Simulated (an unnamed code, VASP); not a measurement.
## One calculation of GaP, two programs

File INCAR:

```
SYSTEM = GaP
PREC = Accurate
ENCUT = 520
EDIFF = 1E-6
ISMEAR = -1
SIGMA = 0.05
LREAL = .FALSE.
LASPH = .TRUE.
NELM = 60
ALGO = Normal
ISIF = 2
LWAVE = .FALSE.
LCHARG = .FALSE.
GGA = PS
NBANDS = 26
```

The input KPOINTS:

```
regular mesh
0
G
  8 8 8
  0 0 0
```

POSCAR

```
GaP
1.0
    1.9685840968      1.1365625582      6.5154357273
   -1.9685840968      1.1365625582      6.5154357273
    0.0000000000     -2.2731251164      6.5154357273
Ga P
2 2
Direct
    0.5646280000      0.5646280000      0.5646280000
    0.4353720000      0.4353720000      0.4353720000
    0.9426110000      0.9426110000      0.9426110000
    0.0573890000      0.0573890000      0.0573890000
```

input.yaml

```yaml
crystal:
  lattice:
    - [1.9685840968, 1.1365625582, 6.5154357273]
    - [-1.9685840968, 1.1365625582, 6.5154357273]
    - [0.0, -2.2731251164, 6.5154357273]
  atoms:
    - { symbol: Ga, position: [0.564628, 0.564628, 0.564628] }
    - { symbol: Ga, position: [0.435372, 0.435372, 0.435372] }
    - { symbol: P, position: [0.942611, 0.942611, 0.942611] }
    - { symbol: P, position: [0.057389, 0.057389, 0.057389] }
kpoints:
  mp_grid: { grid: [8, 8, 8] }
scf:
  occupations: { method: fermi_dirac, width: 0.05 }
hamiltonian:
  xc: pbesol
  pseudopotentials: { kind: all_electron, lapw: { basis_error: 0.002 } }
output:
  forces: true
  stress: true
  eigenvalues: true
```

Change from the starting cell: volume scaled by 1.04.

Alike in both runs: task single point; functional PBEsol; k mesh 8 × 8 × 8; occupations fermi-dirac, width 0.05 eV; no spin polarisation.

|  | VASP | unnamed code |
| --- | --- | --- |
| version | VASP 6.6.1 | unnamed code |
| potentials or method | VASP PAW PBE potentials, release 64 (Ga_d, P), cutoff 520 eV | all-electron LAPW, scalar-relativistic |

```csv
,VASP,unnamed code,unnamed code less VASP
gap on the k mesh at the Fermi level (eV),0.72,0.71,-0.008
least direct gap on the mesh (eV),0.93,0.93,+0.004
pressure (GPa),-5.2,-5.2,+0.03
"traceless stress, the component that is largest in VASP (GPa)",-0.10,-0.09,+0.018
rms of the force components (eV/Å),0.005,0.004,-0.0013
```

VASP's potentials were made for PBE, not for PBEsol. Atom by atom the forces differ by 0.006 eV/Å (rms over components). The unnamed code ran all-electron here, and VASP with PAW potentials.

How long it took:

|  | VASP | unnamed code |
| --- | --- | --- |
| wall time | not given | 33 s |
| run on | 1 core | 2 threads |
| processor | AMD EPYC 9R45 (Zen 5) | AMD EPYC 7R43 (Zen 3) |
| launch command | `mpirun -np 1 vasp_std > vasp.out` | `dft run input.yaml --threads 2 --pin off --max-ram 6144MiB --backend cpu --events-out ev --progress --plain --runs-dir out` |

Each run was timed once on a host shared with other jobs, which can slow it. A time includes anything else that the run computed. The unnamed code was a development build.
